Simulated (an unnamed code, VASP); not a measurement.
## Two plane-wave programs on SiCl3

INCAR

```
PREC = Accurate ; ENCUT = 600
EDIFF = 1E-6 ; ISMEAR = 0
SIGMA = 0.1 ; LREAL = False
LASPH = True ; NELM = 100
ALGO = Normal ; ISIF = 3
LWAVE = False ; LCHARG = False
GGA = PE ; IBRION = 2
NSW = 100 ; EDIFFG = -0.01
```

The input KPOINTS:

```
regular mesh
0
Gamma
  6 6 6
```

File POSCAR:

```
SiCl3
1.0
    7.0241683173      0.0000000000      0.0000000000
   -3.5120841587      6.0831082033      0.0000000000
    0.0000000000      0.0000000000      7.2598587884
Si Cl
2 6
Direct
    0.3333333333      0.6666666667      0.2500000000
    0.6666666667      0.3333333333      0.7500000000
    0.0229834053      0.3706646026      0.2500000000
    0.6523188027      0.0229834053      0.7500000000
    0.6293353974      0.6523188027      0.2500000000
    0.9770165947      0.6293353974      0.7500000000
    0.3476811973      0.9770165947      0.2500000000
    0.3706646026      0.3476811973      0.7500000000
```

Input for the unnamed code:

```yaml
crystal:
  lattice:
    - [7.0241683173, 0.0, 0.0]
    - [-3.5120841587, 6.0831082033, 0.0]
    - [0.0, 0.0, 7.2598587884]
  atoms:
    - { symbol: Si, position: [0.3333333333, 0.6666666667, 0.25] }
    - { symbol: Si, position: [0.6666666667, 0.3333333333, 0.75] }
    - { symbol: Cl, position: [0.0229834053, 0.3706646026, 0.25] }
    - { symbol: Cl, position: [0.6523188027, 0.0229834053, 0.75] }
    - { symbol: Cl, position: [0.6293353974, 0.6523188027, 0.25] }
    - { symbol: Cl, position: [0.9770165947, 0.6293353974, 0.75] }
    - { symbol: Cl, position: [0.3476811973, 0.9770165947, 0.25] }
    - { symbol: Cl, position: [0.3706646026, 0.3476811973, 0.75] }
basis:
  ecutwfc: 420
kpoints:
  mp_grid: { grid: [6, 6, 6] }
hamiltonian:
  xc: pbe
scf:
  occupations: { method: gaussian, width: 0.1 }
output:
  forces: true
  stress: true
  eigenvalues: true
relax:
  adjacent_minimum: "off"
  f_tol: 0.01
  max_steps: 80
  cell: { stress_tol: 0.05 }
```

Alike in both runs: task relaxation of cell and atoms; functional PBE; k mesh 6 × 6 × 6; occupations gaussian, width 0.1 eV; no spin polarisation.

|  | VASP | unnamed code |
| --- | --- | --- |
| version | VASP 6.6.1 | unnamed code |
| potentials or method | VASP PAW PBE potentials, release 64 (Si, Cl) | scalar-relativistic, plane waves, PAW |
| plane-wave cutoff (eV) | 600 | 420 |
| valence electrons in the cell | 50 | 50 |

VASP gave:

| Property | Result |
| --- | --- |
| gap on the k mesh at the Fermi level, each at its own relaxed structure (eV) | none |
| relaxed volume (Å³/atom) | 40.11 |
| relaxed length of the cell vector where the two differ most in proportion (Å) | 7.161 |

**Question.** Which values does the unnamed code return?

**Answer.** gap on the k mesh at the Fermi level, each at its own relaxed structure (eV): none; relaxed volume (Å³/atom): 40.57; relaxed length of the cell vector where the two differ most in proportion (Å): 7.209.

A gap of «none» marks a metal or a gap that the smearing closes.

How long it took:

- unnamed code: 124 s of wall time on 1 thread of an Intel Xeon 6975P-C (Granite Rapids), started by `dft run input.yaml --threads 1 --pin off --max-ram 2560MiB --backend cpu --events-out ev --progress --plain --runs-dir out`.

Each run was timed once on a shared host, so it is rough. The unnamed code's time covers its whole relaxation, of 8 steps. The unnamed code was a development build.
